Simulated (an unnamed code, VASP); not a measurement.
## InGa3P4 in VASP and in the unnamed code

The input INCAR:

```
SYSTEM = InGa3P4
ALGO = Normal
EDIFF = 1E-7
EDIFFG = -0.025
ENCUT = 600
GGA = PE
IBRION = 2
ISIF = 3
ISMEAR = 0
LASPH = .TRUE.
LCHARG = .FALSE.
LREAL = .FALSE.
LWAVE = .FALSE.
NELM = 80
NSW = 80
PREC = Accurate
SIGMA = 0.1
```

File KPOINTS:

```
k-points
0
G
  4 4 4
  0 0 0
```

Contents of POSCAR:

```
InGa3P4
1.0
    5.5016127720      0.0133021092      0.0041383700
    0.0133021092      5.6205887136     -0.0020734806
    0.0041383700     -0.0020734806      5.5196264320
In Ga P
1 3 4
Direct
    0.5118210138      0.4782556628      0.5139206720
   -0.0045336187      0.0063212868      0.4799551456
    0.0126571031      0.5132653334      0.0149380769
    0.4913026787     -0.0006473707     -0.0007818652
    0.7480136475      0.7550658060      0.7435188087
    0.7588985597      0.2432051941      0.2403444657
    0.2451755389      0.7487360296      0.2515878000
    0.2366650770      0.2557980580      0.7565168963
```

Input for the unnamed code:

```yaml
crystal:
  lattice:
    - [5.501612772, 0.0133021092, 0.00413837]
    - [0.0133021092, 5.6205887136, -0.0020734806]
    - [0.00413837, -0.0020734806, 5.519626432]
  atoms:
    - { symbol: In, position: [0.5118210138, 0.4782556628, 0.513920672] }
    - { symbol: Ga, position: [-0.0045336187, 0.0063212868, 0.4799551456] }
    - { symbol: Ga, position: [0.0126571031, 0.5132653334, 0.0149380769] }
    - { symbol: Ga, position: [0.4913026787, -0.0006473707, -0.0007818652] }
    - { symbol: P, position: [0.7480136475, 0.755065806, 0.7435188087] }
    - { symbol: P, position: [0.7588985597, 0.2432051941, 0.2403444657] }
    - { symbol: P, position: [0.2451755389, 0.7487360296, 0.2515878] }
    - { symbol: P, position: [0.236665077, 0.255798058, 0.7565168963] }
basis:
  ecutwfc: 420
kpoints:
  mp_grid: { grid: [4, 4, 4] }
hamiltonian:
  xc: pbe
scf:
  occupations: { method: gaussian, width: 0.1 }
  lower_state_search: "off"
output:
  forces: true
  stress: true
  eigenvalues: true
relax:
  adjacent_minimum: "off"
  f_tol: 0.025
  max_steps: 60
  cell: { stress_tol: 0.25 }
```

Change from the starting cell: cell x1, atoms moved at random (sigma 0.05 Å) and cell strained at random (1.5 %), then relaxed without symmetry.

Alike in both runs: task relaxation of cell and atoms; functional PBE; k mesh 4 × 4 × 4; occupations gaussian, width 0.1 eV; no spin polarisation.

|  | VASP | unnamed code |
| --- | --- | --- |
| version | VASP 6.6.1 | unnamed code |
| potentials or method | VASP PAW PBE potentials, release 64 (In_d, Ga_d, P) | scalar-relativistic, plane waves, PAW |
| plane-wave cutoff (eV) | 600 | 420 |
| valence electrons in the cell | 72 | 72 |

```csv
,VASP,unnamed code,unnamed code less VASP
"gap on the k mesh at the Fermi level, each at its own relaxed structure (eV)",1.04,1.05,+0.010
relaxed volume (Å³/atom),22.21,22.19,-0.016
relaxed length of the cell vector where the two differ most in proportion (Å),5.623,5.620,-0.0032
```

How long it took:

|  | VASP | unnamed code |
| --- | --- | --- |
| wall time | not given | 45 s |
| run on | 1 core | 4 threads |
| processor | Intel Xeon 6975P-C (Granite Rapids) | Arm Neoverse V2 |
| launch command | `mpirun -np 1 vasp_std > vasp.out` | `dft run input.yaml --threads 4 --pin off --max-ram 8192MiB --backend cpu --events-out ev --progress --plain --runs-dir out` |

Each run was timed once on a host shared with other jobs, which can slow it. The unnamed code's time covers its whole relaxation, of 5 steps. The unnamed code was a development build. These times show the scale of the cost.
